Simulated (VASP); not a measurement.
# Ga2S3 (P1) in VASP: density of states with PBE

Aim: the density of states of Ga2S3 with PBE.

Program: VASP 6.6.1. These are calculated values, not measurements. Logs are shortened: lines on timing, memory, paths and dates and some standing lists are left out, and cuts for length are marked.

## 1. The cell of the first run

The typed cell holds 10 atoms: a = 6.441 Å, b = 6.494 Å, c = 6.977 Å, α = 63.98°, β = 89.59°, γ = 120.34°.

## 2. Density of states, PBE

Contents of POSCAR:

```
Ga2S3
1.0
   -0.0343830400      6.4404821100     -0.0474588400
    5.6221872700     -3.2500998500      0.0668301700
    3.6209924100      0.0250449300     -5.9637484500
Ga S
4 6
Direct
    0.4190740000      0.0581270000      0.8473900000
    0.6808920000      0.1109400000      0.3609280000
    0.1247000000      0.4240390000      0.9075130000
    0.2373050000      0.4289050000      0.3898300000
    0.0928760000      0.0625130000      0.9437640000
    0.8464690000      0.9124200000      0.5445830000
    0.2483440000      0.6708300000      0.5319010000
    0.4459040000      0.6508750000      0.0097510000
    0.7691080000      0.3668920000      0.9751780000
    0.5455530000      0.3797430000      0.4811160000
```

Contents of INCAR.step1:

```
  PREC = Accurate
  ENCUT = 520
  EDIFF = 1E-7
  ISMEAR = 0
  SIGMA = 0.2698
  LREAL = F
  LASPH = T
  NELM = 100
  ALGO = Normal
  ISIF = 2
  LWAVE = F
  LCHARG = T
  GGA = PE
  NBANDS = 55
```

Contents of KPOINTS.step1:

```
Automatic mesh
0
Gamma
  4 4 3
  0 0 0.5
```

Contents of INCAR.step2:

```
  PREC = Accurate
  ENCUT = 520
  EDIFF = 1E-7
  ISMEAR = -5
  SIGMA = 0.2698
  LREAL = F
  LASPH = T
  NELM = 100
  ALGO = Normal
  ISIF = 2
  LWAVE = F
  LCHARG = F
  GGA = PE
  LORBIT = 11
  NEDOS = 1001
  ICHARG = 11
```

Contents of KPOINTS.step2:

```
Automatic mesh
0
Gamma
  6 6 5
```

Potentials or basis: VASP PAW PBE potentials, release 64 (Ga_d, S).

Started as:

```console
cat potpaw_PBE.64/Ga_d/POTCAR potpaw_PBE.64/S/POTCAR > POTCAR
cp INCAR.step1 INCAR
cp KPOINTS.step1 KPOINTS
mpirun -np 1 vasp_std > vasp.out
cp INCAR.step2 INCAR
cp KPOINTS.step2 KPOINTS
mpirun -np 1 vasp_std > vasp.out
```

OUTCAR:

```text
PREC = Accurate
   ENCUT = 520
   EDIFF = 1E-7
   ISMEAR = -5
   LREAL = F
   LASPH = T
   NELM = 100
   ISIF = 2
   GGA = PE
   LORBIT = 11
   ICHARG = 11

 ion  position               nearest neighbor table
   1  0.419  0.058  0.847-   5 2.22  10 2.26   8 2.48   9 2.63
   2  0.681  0.111  0.361-   6 2.10   9 2.33   7 2.50  10 2.71
   3  0.125  0.424  0.908-   9 2.14   5 2.15   8 2.20   7 2.25
   4  0.237  0.429  0.390-   7 2.17  10 2.22   8 2.36   6 2.65
   5  0.093  0.063  0.944-   3 2.15   1 2.22
   6  0.846  0.912  0.545-   2 2.10   4 2.65
   7  0.248  0.671  0.532-   4 2.17   3 2.25   2 2.50
   8  0.446  0.651  0.010-   3 2.20   4 2.36   1 2.48
   9  0.769  0.367  0.975-   3 2.14   2 2.33   1 2.63
  10  0.546  0.380  0.481-   4 2.22   1 2.26   2 2.71

  LATTYP: Found a triclinic cell.
 ALAT       =    11.5541029377
 B/A-ratio  =     0.5568995858
 C/A-ratio  =     0.8188962188
 COS(alpha) =     0.0025752246
 COS(beta)  =     0.4452254494
 COS(gamma) =     0.8421213752

  Lattice vectors:

 A1 = (   7.5546160500,   6.3557195900,   6.0024911100)
 A2 = (   5.5878042300,   3.1903822600,   0.0193713300)
 A3 = (  -3.6553754500,   6.4154371800,   5.9162896100)

Analysis of symmetry for initial positions (statically):
=====================================================================
 Subroutine PRICEL returns:
 Original cell was already a primitive cell.

 Routine SETGRP: Setting up the symmetry group for a
 triclinic supercell.

 Subroutine GETGRP returns: Found  1 space group operations
 (whereof  1 operations were pure point group operations)
 out of a pool of  2 trial point group operations.

The static configuration has the point symmetry C_1 .

Analysis of symmetry for dynamics (positions and initial velocities):
=====================================================================
 Subroutine PRICEL returns:
 Original cell was already a primitive cell.

 Routine SETGRP: Setting up the symmetry group for a
 triclinic supercell.

 Subroutine GETGRP returns: Found  1 space group operations
 (whereof  1 operations were pure point group operations)
 out of a pool of  2 trial point group operations.

The dynamic configuration has the point symmetry C_1 .

 Subroutine INISYM returns: Found  1 space group operations
 (whereof  1 operations are pure point group operations),
 and found     1 'primitive' translations

----------------------------------------------------------------------------------------

                                     Primitive cell

  volume of cell :     216.2719

  direct lattice vectors                    reciprocal lattice vectors
    -0.034383040  6.440482110 -0.047458840     0.089614536  0.156152072  0.055066771
     5.622187270 -3.250099850  0.066830170     0.177592328  0.001742713  0.107835554
     3.620992410  0.025044930 -5.963748450     0.001276969 -0.001223112 -0.166909578

  length of vectors
     6.440748741  6.494351777  6.976998556     0.188272632  0.207775308  0.166918944

  position of ions in fractional coordinates (direct lattice)
     0.419074000  0.058127000  0.847390000
     0.680892000  0.110940000  0.360928000
     0.124700000  0.424039000  0.907513000
     0.237305000  0.428905000  0.389830000
     0.092876000  0.062513000  0.943764000
     0.846469000  0.912420000  0.544583000
     0.248344000  0.670830000  0.531901000
     0.445904000  0.650875000  0.009751000
     0.769108000  0.366892000  0.975178000
     0.545553000  0.379743000  0.481116000

  ion indices of the primitive-cell ions
   primitive index   ion index
                 1           1
                 2           2
                 3           3
                 4           4
                 5           5
                 6           6
                 7           7
                 8           8
                 9           9
                10          10

----------------------------------------------------------------------------------------

 KPOINTS: Automatic mesh

Automatic generation of k-mesh.
 Grid dimensions read from file:
 generate k-points for:    6    6    5

 Generating k-lattice:

  Cartesian coordinates                     Fractional coordinates (reciprocal lattice)
     0.014935756  0.026025345  0.009177795     0.166666667  0.000000000  0.000000000
     0.029598721  0.000290452  0.017972592    -0.000000000  0.166666667 -0.000000000
     0.000255394 -0.000244622 -0.033381916     0.000000000  0.000000000  0.200000000

  Length of vectors
     0.031378772  0.034629218  0.033383789

  Shift w.r.t. Gamma in fractional coordinates (k-lattice)
     0.000000000  0.000000000  0.000000000

 TETIRR: Found    540 inequivalent tetrahedra from     1080

 Subroutine IBZKPT returns following result:
 ===========================================

 Found     92 irreducible k-points:

 Following reciprocal coordinates:
            Coordinates               Weight
  0.000000  0.000000  0.000000      1.000000
  0.166667 -0.000000  0.000000      2.000000
  0.333333 -0.000000  0.000000      2.000000
  0.500000 -0.000000  0.000000      1.000000
 -0.000000  0.166667  0.000000      2.000000
  0.166667  0.166667  0.000000      2.000000
[... 16 lines left out ...]
  0.333333 -0.000000  0.200000      2.000000
  0.500000 -0.000000  0.200000      2.000000
 [... further k-points ...]
   k-points           NKPTS =     92   k-points in BZ     NKDIM =     92   number of bands    NBANDS=     52
   number of dos      NEDOS =   1001   number of ions     NIONS =     10
   total plane-waves  NPLWV = 124416
   dimension x,y,z NGX =    48 NGY =   48 NGZ =   54
   dimension x,y,z NGXF=    96 NGYF=   96 NGZF=  108
   ions per type =               4   6
   NGX,Y,Z   is equivalent  to a cutoff of  12.39, 12.29, 12.87 a.u.
   NGXF,Y,Z  is equivalent  to a cutoff of  24.78, 24.57, 25.73 a.u.
 SYSTEM =  unknown system
   PREC   = accura    normal or accurate (medium, high low for compatibility)
   ISTART =      0    job   : 0-new  1-cont  2-samecut
   ICHARG =     11    charge: 1-file 2-atom 10-const
   ISPIN  =      1    spin polarized calculation?
   LNONCOLLINEAR =      F non collinear calculations
   LSORBIT =      F    spin-orbit coupling
   LASPH  =      T    aspherical Exc in radial PAW
   ENCUT  =  520.0 eV  38.22 Ry    6.18 a.u.  11.98 12.08 12.97*2*pi/ulx,y,z
   NELM   =    100;   NELMIN=  2; NELMDL=  0     # of ELM steps
   EDIFF  = 0.1E-06   stopping-criterion for ELM
   LREAL  =      F    real-space projection
   EDIFFG = 0.1E-05   stopping-criterion for IOM
   NSW    =      0    number of steps for IOM
   IBRION =     -1    ionic relax: 0-MD 1-quasi-New 2-CG
   NFREE  =      0    steps in history (QN), initial steepest desc. (CG)
   ISIF   =      2    stress and relaxation
   ISYM   =      2    0-nonsym 1-usesym 2-fastsym
   POTIM  = 0.5000    time-step for ionic-motion
   TEBEG  =    0.0;   TEEND  =   0.0 temperature during run
   PSTRESS=    0.0 pullay stress
   NELECT =      88.0000    total number of electrons
   NUPDOWN=      -1.0000    fix difference up-down
   EMIN   =  10.00;   EMAX   =-10.00  energy-range for DOS
   EFERMI =   0.00;   METHOD = LEGACY
   ISMEAR =    -5;   SIGMA  =   0.27  broadening in eV -4-tet -1-fermi 0-gaus
   EFERMI_NEDOS =   21; number of points for ismear=-14 and -15
   IALGO  =     38    algorithm
   IMIX   =      4    mixing-type and parameters
     AMIX     =   0.40;   BMIX     =  1.00
     AMIX_MAG =   1.60;   BMIX_MAG =  1.00
  volume/ion in A,a.u.               =      21.63       145.95
  Fermi-wavevector in a.u.,A,eV,Ry     =   1.213116  2.292457 20.023023  1.471651
  Thomas-Fermi vector in A             =   2.348578
   LORBIT       =     11    0 simple, 1 ext, 2 COOP (PROOUT), +10 PAW based schemes
   GGA     = PE    functional components
   LHFCALC =     F    Hartree Fock is set to
   AEXX    =    0.0000 exact exchange contribution
   IVDW    =     0    specifies the selected vdW correction
   LEPSILON=     F    determine dielectric tensor
   LRPA    =     F    only Hartree local field effects (RPA)
 non-spin polarized calculation
 Fermi weights with tetrahedron method with Bloechl corrections
  energy-cutoff  :      520.00
  volume of cell :      216.27
 maximum number of plane-waves:      5847

 number of electron      87.9999997 magnetization

 Free energy of the ion-electron system (eV)
  ---------------------------------------------------
  ext. energy  EPLUGINS =         0.00000000
  ---------------------------------------------------
  free energy    TOTEN  =       -39.86546863 eV

  energy without entropy =      -39.86546863  energy(sigma->0) =      -39.86546863

 E-fermi :   3.5392     XC(G=0):  -9.3981

 val. band max:        3.5313493059   @ k =   0.3333  -0.0000   0.0000
 cond. band min:       4.6778290792   @ k =   0.0000   0.0000   0.0000
 fundamental gap:      1.1464797733
 Fermi energy:         3.5391649312

 k-point     1 :       0.0000    0.0000    0.0000
  band No.  band energies     occupation
      1     -11.6996      2.00000
      2     -11.6635      2.00000
      3     -11.6569      2.00000
      4     -11.6175      2.00000
      5     -11.5215      2.00000
      6     -11.4861      2.00000
[... 44 lines left out ...]
     51       8.2282      0.00000
     52       8.4370      0.00000
[... 1263 lines left out ...]
     51       8.0366      0.00000
     52       8.4635      0.00000

 [... further k-points ...]

------------------------ aborting loop because EDIFF is reached ----------------------------------------

  FORCE on cell =-STRESS in cart. coord.  units (eV):
  Direction    XX          YY          ZZ          XY          YZ          ZX
  --------------------------------------------------------------------------------------
  -------------------------------------------------------------------------------------
  Total        2.7950624      9.1456055      6.7338390      1.7325994      0.0615035     -2.2798888
  in kB       20.7062775     67.7521361     49.8853767     12.8353790      0.4556277    -16.8897881
  external PRESSURE =      46.1145968 kB  Pullay stress =       0.0000000 kB

 VOLUME and BASIS-vectors are now :
 -----------------------------------------------------------------------------
  energy-cutoff  :      520.00
  volume of cell :      216.27
      direct lattice vectors                 reciprocal lattice vectors
    -0.034383040  6.440482110 -0.047458840     0.089614536  0.156152072  0.055066771
     5.622187270 -3.250099850  0.066830170     0.177592328  0.001742713  0.107835554
     3.620992410  0.025044930 -5.963748450     0.001276969 -0.001223112 -0.166909578

 POSITION                                       TOTAL-FORCE (eV/Angst)
 -----------------------------------------------------------------------------------
      3.38078      2.53134     -5.06962         0.824634      0.259145     -0.388737
      1.90723      4.03375     -2.17738        -0.131656     -2.145923      0.357591
      5.66584     -0.55231     -5.38976        -0.494680      1.108306      0.494463
      3.81480      0.14414     -2.30745        -2.117209     -0.225419     -0.533701
      3.76563      0.41863     -5.62860        -2.022008      0.415214     -1.510583
      7.07262      2.49985     -3.22695         1.997779      1.190129      0.721466
      5.68900     -0.56749     -3.13908         1.450505     -1.190963      1.746528
      3.67932      0.75667     -0.03582         1.881843     -0.765557     -0.014499
      5.56740      3.78541     -5.82770        -0.270868     -1.644132     -0.949964
      3.85835      2.29147     -2.86977        -1.118339      2.999198      0.077437
 -----------------------------------------------------------------------------------
    total drift:                               -0.000385      0.000240     -0.000532

  FREE ENERGIE OF THE ION-ELECTRON SYSTEM (eV)
  ---------------------------------------------------
  free  energy   TOTEN  =       -39.8654686339 eV

  energy  without entropy=      -39.8654686339  energy(sigma->0) =      -39.86546863

 total charge

# of ion       s       p       d       tot
------------------------------------------
    1        0.841   0.678  10.034  11.553
    2        0.861   0.711  10.046  11.618
    3        0.845   0.943  10.126  11.914
    4        0.841   0.757  10.057  11.656
    5        1.334   2.445   0.000   3.779
    6        1.376   2.303   0.000   3.679
    7        1.332   2.448   0.000   3.780
    8        1.371   2.322   0.000   3.693
    9        1.351   2.384   0.000   3.735
   10        1.351   2.375   0.000   3.726
--------------------------------------------------
tot         11.502  17.367  40.263  69.132
```

Run time: 20 min. Hardware: 1 thread of Intel Xeon Platinum 8259CL at 2.50GHz (Skylake/Cascade Lake), shared host; peak memory 0.84 GiB.

What came out:

```yaml
Valence_electrons_inside_the_program's_atomic_spheres: Ga 11.55, 11.62, 11.91, 11.66; S 3.78, 3.68, 3.69, 3.73
```
